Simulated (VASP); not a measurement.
Input of a VASP 6.6.1 run:

The input INCAR:

```
SYSTEM = Ge
PREC = Accurate
ENCUT = 520
EDIFF = 1E-7
ISMEAR = 0
SIGMA = 0.15
LREAL = .FALSE.
LASPH = .TRUE.
NELM = 100
ALGO = Normal
ISIF = 2
LWAVE = .FALSE.
LCHARG = .TRUE.
GGA = PS
LELF = .TRUE.
LVHAR = .TRUE.
NBANDS = 21
```

The input KPOINTS:

```
Automatic mesh
0
G
  14 14 14
  0 0 0
```

Contents of POSCAR:

```
Ge
1.0
    0.0000000000      2.8994892500      2.7580507500
    2.8994892500      0.0000000000      2.7580507500
    2.8994892500      2.8994892500      0.0000000000
Ge
2
Direct
    0.5000000000      0.5000000000      0.5000000000
    0.7500000000      0.7500000000      0.7500000000
```

Potentials or basis: VASP PAW PBE potentials, release 64 (Ge_d).

Command:

```bash
$ cat potpaw_PBE.64/Ge_d/POTCAR > POTCAR
$ mpirun -np 1 vasp_std > vasp.out
```

Q: What does it give for the band gap on the k mesh?

A: 0.01 eV (least direct gap 0.36 eV).

Q: What does it give for the pressure?

A: -1.0 GPa.

Stress tensor (GPa, compression positive):
```
-2.07  0.00  0.00
 0.00 -2.07  0.00
 0.00  0.00  1.09
```

Caveat: the cell differs from its parent crystal (strain +0.025 along x and y, -0.025 along z); the smearing spreads over this small gap; the PAW data sets were made with another functional, which shifts forces and pressure a little. A k mesh can miss the band edges.

The PBEsol single point behind this (2 atoms in its input) took 97 s of wall time on one MPI rank of Intel Xeon 6975P-C (Granite Rapids). The host was shared, so the time is rough.
